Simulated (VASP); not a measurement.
# Fe (P6_3/mmc) in VASP: further runs

Runs on Fe. Level: PBEsol. Tasks: single point.

Everything below comes from runs of VASP 6.6.1. Logs are shortened: lines on timing, memory, paths and dates and some standing lists are left out, and cuts for length are marked.

## 1. The cell of the first run

The structure is hexagonal, space group P6_3/mmc (No. 194). Conventional cell: a = 2.347 Å, b = 2.347 Å, c = 3.797 Å, α = 90.00°, β = 90.00°, γ = 120.00°. Fe (site symmetry -6m2) has 12 Fe at 2.33 to 2.35 Å within 3.1 Å.

## 2. Single point, PBEsol

INCAR reads:

```
  PREC = Accurate
  ENCUT = 520
  EDIFF = 1E-7
  ISMEAR = -1
  SIGMA = 0.1
  LREAL = False
  LASPH = True
  NELM = 60
  ALGO = Normal
  ISIF = 2
  LWAVE = False
  LCHARG = True
  GGA = PS
  LELF = True
  LVHAR = True
  NBANDS = 15
```

KPOINTS reads:

```
Automatic mesh
0
Gamma
  14 14 8
```

POSCAR reads:

```
Fe
1.0
    2.3470000000      0.0000000000      0.0000000000
   -1.1735000000      2.0325616227      0.0000000000
    0.0000000000      0.0000000000      3.7970000000
Fe
2
Direct
    0.3333333333      0.6666666667      0.2500000000
    0.6666666667      0.3333333333      0.7500000000
```

Potentials or basis: VASP PAW PBE potentials, release 64 (Fe).

Command:

```console
cat potpaw_PBE.64/Fe/POTCAR > POTCAR
mpirun -np 1 vasp_std > vasp.out
```

OUTCAR:

```text
PREC = Accurate
   ENCUT = 520
   EDIFF = 1E-7
   ISMEAR = -1
   LREAL = False
   LASPH = True
   NELM = 60
   ISIF = 2
   GGA = PS

 ion  position               nearest neighbor table
   1  0.333  0.667  0.250-   2 2.33   2 2.33   2 2.33   2 2.33   2 2.33   2 2.33
   2  0.667  0.333  0.750-   1 2.33   1 2.33   1 2.33   1 2.33   1 2.33   1 2.33

  LATTYP: Found a hexagonal cell.
 ALAT       =     2.3470000000
 C/A-ratio  =     1.6178099702

  Lattice vectors:

 A1 = (   2.3470000000,   0.0000000000,   0.0000000000)
 A2 = (  -1.1735000000,   2.0325616227,   0.0000000000)
 A3 = (   0.0000000000,   0.0000000000,   3.7970000000)

Analysis of symmetry for initial positions (statically):
=====================================================================
 Subroutine PRICEL returns:
 Original cell was already a primitive cell.

 Routine SETGRP: Setting up the symmetry group for a
 hexagonal supercell.

 Subroutine GETGRP returns: Found 24 space group operations
 (whereof 12 operations were pure point group operations)
 out of a pool of 24 trial point group operations.

The static configuration has the point symmetry D_3d.
 The point group associated with its full space group is D_6h.

Analysis of symmetry for dynamics (positions and initial velocities):
=====================================================================
 Subroutine PRICEL returns:
 Original cell was already a primitive cell.

 Routine SETGRP: Setting up the symmetry group for a
 hexagonal supercell.

 Subroutine GETGRP returns: Found 24 space group operations
 (whereof 12 operations were pure point group operations)
 out of a pool of 24 trial point group operations.

The dynamic configuration has the point symmetry D_3d.
 The point group associated with its full space group is D_6h.

 Subroutine INISYM returns: Found 24 space group operations
 (whereof 12 operations are pure point group operations),
 and found     1 'primitive' translations

----------------------------------------------------------------------------------------

                                     Primitive cell

  volume of cell :      18.1133

  direct lattice vectors                    reciprocal lattice vectors
     2.347000000  0.000000000  0.000000000     0.426075841  0.245995002  0.000000000
    -1.173500000  2.032561623  0.000000000     0.000000000  0.491990004  0.000000000
[... 88 lines left out ...]
   NSW    =      0    number of steps for IOM
   IBRION =     -1    ionic relax: 0-MD 1-quasi-New 2-CG
   NFREE  =      0    steps in history (QN), initial steepest desc. (CG)
   ISIF   =      2    stress and relaxation
   ISYM   =      2    0-nonsym 1-usesym 2-fastsym
   POTIM  = 0.5000    time-step for ionic-motion
   TEBEG  =    0.0;   TEEND  =   0.0 temperature during run
   PSTRESS=    0.0 pullay stress
   NELECT =      16.0000    total number of electrons
   NUPDOWN=      -1.0000    fix difference up-down
   EMIN   =  10.00;   EMAX   =-10.00  energy-range for DOS
   EFERMI =   0.00;   METHOD = LEGACY
   ISMEAR =    -1;   SIGMA  =   0.10  broadening in eV -4-tet -1-fermi 0-gaus
   EFERMI_NEDOS =   21; number of points for ismear=-14 and -15
   IALGO  =     38    algorithm
   IMIX   =      4    mixing-type and parameters
     AMIX     =   0.40;   BMIX     =  1.00
     AMIX_MAG =   1.60;   BMIX_MAG =  1.00
  volume/ion in A,a.u.               =       9.06        61.12
  Fermi-wavevector in a.u.,A,eV,Ry     =   1.570781  2.968346 33.570383  2.467354
  Thomas-Fermi vector in A             =   2.672463
   LORBIT       =      0    0 simple, 1 ext, 2 COOP (PROOUT), +10 PAW based schemes
   GGA     = PS    functional components
   LHFCALC =     F    Hartree Fock is set to
   AEXX    =    0.0000 exact exchange contribution
   IVDW    =     0    specifies the selected vdW correction
   LEPSILON=     F    determine dielectric tensor
   LRPA    =     F    only Hartree local field effects (RPA)
 non-spin polarized calculation
  energy-cutoff  :      520.00
  volume of cell :       18.11
 maximum number of plane-waves:       513
 NGX is ok and might be reduce to    18
   NGX =  9   NGY =  9   NGZ = 15

 number of electron      15.9999993 magnetization

 Free energy of the ion-electron system (eV)
  ---------------------------------------------------
  ext. energy  EPLUGINS =         0.00000000
  ---------------------------------------------------
  free energy    TOTEN  =       -17.76486909 eV

  energy without entropy =      -17.68980375  energy(sigma->0) =      -17.72733642

 E-fermi :   8.1602     XC(G=0): -14.6572

 val. band max:        8.1553507699   @ k =   0.2143   0.0714   0.1250
 cond. band min:       8.1615110066   @ k =   0.0714  -0.0000   0.3750
 fundamental gap:      0.0061602368
 Fermi energy:         8.1601690866

 k-point     1 :       0.0000    0.0000    0.0000
  band No.  band energies     occupation
      1      -1.4877      2.00000
      2       2.4507      2.00000
      3       6.1720      2.00000
      4       6.2085      2.00000
      5       6.2085      2.00000
      6       6.7283      2.00000
      7       6.7283      2.00000
      8       7.2940      1.99965
      9       7.2940      1.99965
     10       8.4135      0.14715
     11       9.0149      0.00039
     12       9.0149      0.00039
     13      17.8469      0.00000
     14      31.3252      0.00000
[... 401 lines left out ...]
      2       4.0693      2.00000
      3       4.0805      2.00000
      4       4.5337      2.00000
      5       5.6869      2.00000
      6       5.8593      2.00000
      7       7.1621      1.99991
      8       8.7340      0.00642
      9       8.9817      0.00054
     10       9.0503      0.00027
     11      14.1431      0.00000
     12      15.5194      0.00000
     13      17.0957      0.00000
     14      23.1092      0.00000
     15      23.3603      0.00000

 [... further k-points ...]
[... 5 lines left out ...]
  --------------------------------------------------------------------------------------
  -------------------------------------------------------------------------------------
  Total        4.0020850      4.0020850      2.5114511      0.0000000      0.0000000      0.0000000
  in kB      353.9969197    353.9969197    222.1456958      0.0000000      0.0000000      0.0000000
  external PRESSURE =     310.0465117 kB  Pullay stress =       0.0000000 kB

 VOLUME and BASIS-vectors are now :
 -----------------------------------------------------------------------------
  energy-cutoff  :      520.00
  volume of cell :       18.11
      direct lattice vectors                 reciprocal lattice vectors
     2.347000000  0.000000000  0.000000000     0.426075841  0.245995002  0.000000000
    -1.173500000  2.032561623  0.000000000     0.000000000  0.491990004  0.000000000
     0.000000000  0.000000000  3.797000000     0.000000000  0.000000000  0.263365815

 POSITION                                       TOTAL-FORCE (eV/Angst)
 -----------------------------------------------------------------------------------
     -0.00000      1.35504      0.94925         0.000000     -0.000000      0.000000
      1.17350      0.67752      2.84775        -0.000000      0.000000      0.000000
 -----------------------------------------------------------------------------------
    total drift:                                0.000000     -0.000000     -0.000000

  FREE ENERGIE OF THE ION-ELECTRON SYSTEM (eV)
  ---------------------------------------------------
  free  energy   TOTEN  =       -17.7648690896 eV

  energy  without entropy=      -17.6898037527  energy(sigma->0) =      -17.72733642
```

OSZICAR:

```text
N       E                     dE             d eps       ncg     rms          rms(c)
DAV:   1     0.742667447928E+02    0.74267E+02   -0.72560E+03  3728   0.148E+03
DAV:   2    -0.189766362765E+02   -0.93243E+02   -0.83371E+02  3600   0.248E+02
DAV:   3    -0.210161831716E+02   -0.20395E+01   -0.19687E+01  4321   0.520E+01
DAV:   4    -0.210288554406E+02   -0.12672E-01   -0.12670E-01  4293   0.354E+00
DAV:   5    -0.210290096839E+02   -0.15424E-03   -0.15424E-03  4433   0.389E-01    0.211E+01
DAV:   6    -0.179333998832E+02    0.30956E+01   -0.10643E+01  4062   0.721E+01    0.133E+00
DAV:   7    -0.178117587916E+02    0.12164E+00   -0.51521E-01  4482   0.137E+01    0.127E+00
DAV:   8    -0.177764791644E+02    0.35280E-01   -0.34840E-03  5481   0.859E-01    0.579E-01
DAV:   9    -0.177648542286E+02    0.11625E-01   -0.22784E-03  5113   0.584E-01    0.597E-02
DAV:  10    -0.177648729155E+02   -0.18687E-04   -0.11290E-04  4666   0.164E-01    0.292E-02
DAV:  11    -0.177648680259E+02    0.48896E-05   -0.50061E-06  4796   0.501E-02    0.500E-03
DAV:  12    -0.177648687203E+02   -0.69440E-06   -0.23199E-07  3808   0.553E-03    0.203E-03
DAV:  13    -0.177648690544E+02   -0.33415E-06   -0.63509E-09  2367   0.161E-03    0.895E-05
DAV:  14    -0.177648690896E+02   -0.35187E-07   -0.22007E-09  2129   0.567E-04
   1 F= -.17764869E+02 E0= -.17727336E+02  d E =-.750653E-01
```

stdout:

```text
POSCAR found type information on POSCAR Fe
 POSCAR found :  1 types and       2 ions
 scaLAPACK will be used
 -----------------------------------------------------------------------------
|                                                                             |
|                                                                             |
|     You enforced a specific xc type in the INCAR file but a different       |
|     I HOPE YOU KNOW WHAT YOU ARE DOING!                                     |
|                                                                             |
 -----------------------------------------------------------------------------

 LDA part: xc-table for (Slater+PW92), standard interpolation
 POSCAR, INCAR and KPOINTS ok, starting setup
 FFT: planning ... GRIDC
 FFT: planning ... GRID_SOFT
 FFT: planning ... GRID
 WAVECAR not read
 entering main loop
```

Wall time 21 s (1 thread of Intel Xeon Platinum 8488C (Sapphire Rapids), shared host); peak memory 0.14 GiB.

Results:

- Free energy: -17.7649 eV
- Pressure: 31.0 GPa
- Band gap on the k mesh: zero (band 8 reaches 9.35 eV, above the bottom of band 9 at 7.09 eV)

Caveat: the PAW data sets were made with another functional, which shifts forces and pressure a little; the run has no spin polarisation. Spin polarisation is off, so any magnetic state and its effect on volume and gap are missing.

(Part 1 of 2 ends here.)
